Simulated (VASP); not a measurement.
**KBr: single point with PBE**

KBr:

```
CELL_PARAMETERS angstrom
0.00000 3.29250 3.29250
3.29250 0.00000 3.29250
3.29250 3.29250 0.00000
ATOMIC_POSITIONS crystal
K 0.93166 0.02278 0.97722
Br 0.50000 0.50000 0.50000
```

This cell differs from its parent crystal: atom 1 (K) moved by (-0.300, -0.150) A along y and z.

* Program: VASP 6.6.1
* Task: single point
* Functional: PBE
* Potentials or basis: VASP PAW PBE potentials, release 64 (K_sv, Br)
* Cutoff: 520 eV
* k mesh: 6 × 6 × 6
* Occupations: gaussian, width 0.05 eV
* Spin: no spin polarisation
* Dipole correction: no
* Further INCAR settings: ALGO = Normal; EDIFF = 1e-06; NBANDS = 15

The pressure is 1.5 GPa, the largest force is 0.510 eV/Å and the band gap on the k mesh is 4.48 eV.

Forces in eV/Å, atoms in the order of the input:
```
K    0.000  0.479  0.177
Br   0.000 -0.479 -0.177
```

Stress tensor (GPa, compression positive):
```
 0.71  0.00  0.00
 0.00  2.74 -0.27
 0.00 -0.27  1.18
```

Levels at points of the mesh, in eV from the valence-band top:
```tsv
k point	band 4	band 5	band 6	band 7	band 8	band 9	band 10	band 11	band 12	band 13
(0.00, 0.00, 0.00)	-11.18	-11.16	-0.01	-0.01	0.00	4.48	7.64	7.74	7.81	8.53
(0.50, 0.00, 0.00)	-11.19	-10.92	-1.16	-0.32	-0.30	6.62	8.29	9.48	9.79	10.04
(0.00, 0.50, 0.00)	-11.19	-10.90	-1.15	-0.30	-0.27	6.57	8.14	9.48	9.54	10.19
(0.50, 0.50, 0.00)	-11.22	-11.16	-0.79	-0.30	-0.25	6.00	7.21	9.19	9.46	10.22
(0.00, 0.50, 0.50)	-11.23	-11.16	-0.79	-0.30	-0.26	6.03	7.19	9.46	9.59	9.79
(0.50, 0.00, 0.50)	-11.22	-11.17	-0.76	-0.27	-0.26	5.93	7.24	8.71	9.49	10.75
```

Run time: 110 s on 1 thread of Intel(R) Xeon(R) Platinum 8375C CPU @ 2.90GHz (Ice Lake), on a shared host, peak memory 0.24 GiB.

Caveat: the cell differs from its parent crystal (atom 1 (K) moved by (-0.300, -0.150) A along y and z).
